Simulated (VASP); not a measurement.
Crystal: SrO.

```
Sr O
1.0
     0.00000    2.58000    2.58000
     2.58000    0.00000    2.58000
     2.58000    2.58000    0.00000
Sr O
1 1
Direct
  0.00000 0.00000 0.00000
  0.50000 0.50000 0.50000
```

Base run:

- Program: VASP 6.6.1
- Functional: r2SCAN
- Potentials or basis: VASP PAW PBE potentials, release 64 (Sr_sv, O)
- Cutoff: 660 eV
- k mesh: 8 × 8 × 8
- Occupations: gaussian, width 0.03 eV
- Spin: no spin polarisation

Its results: band gap on the k mesh 3.75 eV (least direct gap 3.84 eV); pressure 0.4 GPa.

Question: The run is repeated on the same cell with these changes: functional from r2SCAN to PBE; cutoff from 660 eV to 600 eV. What comes out?

Answer: Band gap on the k mesh 3.27 eV (least direct gap 3.37 eV); pressure 2.3 GPa.

Caveats: the PAW data sets were made with another functional, which shifts forces and pressure a little (at least some runs).

A k mesh can miss the band edges.

Wall-clock times with 2 atoms in the input: PBE single point, 17 s; r2SCAN single point, 67 s. They ran on one MPI rank of Intel Xeon 8481C. Launch command: `mpirun -np 1 vasp_std > vasp.out`. This isn't a like-for-like benchmark. The hosts were shared with other jobs, which can slow a run.
